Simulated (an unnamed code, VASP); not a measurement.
**Si2O in VASP and in the unnamed code**

```
Si O
1.0
     3.34058    0.00000    0.00000
     0.00000    4.71268    0.00000
    -0.66744    0.00000    6.13177
Si O
4 2
Direct
  0.50000 0.19836 0.50000
  0.50000 0.80164 0.50000
  0.50000 0.31557 0.00000
  0.50000 0.68443 0.00000
  0.00000 0.00000 0.50000
  0.50000 0.00000 0.00000
```

Alike in both runs: task relaxation of cell and atoms; functional PBE; k mesh 6 × 4 × 4; occupations gaussian, width 0.1 eV; no spin polarisation.

```csv
,VASP,unnamed code
version,VASP 6.6.1,unnamed code
potentials or method,"VASP PAW PBE potentials, release 64 (Si, O), cutoff 600 eV","scalar-relativistic, plane waves, PAW"
valence electrons in the cell,28,28
```

```tsv
	VASP	unnamed code	unnamed code less VASP
gap on the k mesh at the Fermi level, each at its own relaxed structure (eV)	none	none	-
relaxed volume (Å³/atom)	13.16	13.19	+0.032
relaxed length of the cell vector where the two differ most in proportion (Å)	2.635	2.640	+0.0051
```

A gap of «none» marks a metal or a gap that the smearing closes.

Noted on VASP's run: the volume moved by over 15 %.

How long it took:

|  | VASP | unnamed code |
| --- | --- | --- |
| wall time | not given | 90 s |
| run on | 1 core | 1 thread |
| processor | Intel Xeon 6975P-C (Granite Rapids) | Intel Xeon at 2.7 GHz |
| launch command | `mpirun -np 1 vasp_std > vasp.out` | `dft run input.yaml --threads 1 --pin off --max-ram 2560MiB --backend cpu --events-out ev --progress --plain --runs-dir out` |

Each time is that of a single run on a host shared with other jobs, which can slow it. The unnamed code's time covers its whole relaxation, of 17 steps. The unnamed code was a development build. These times show the scale of the cost.
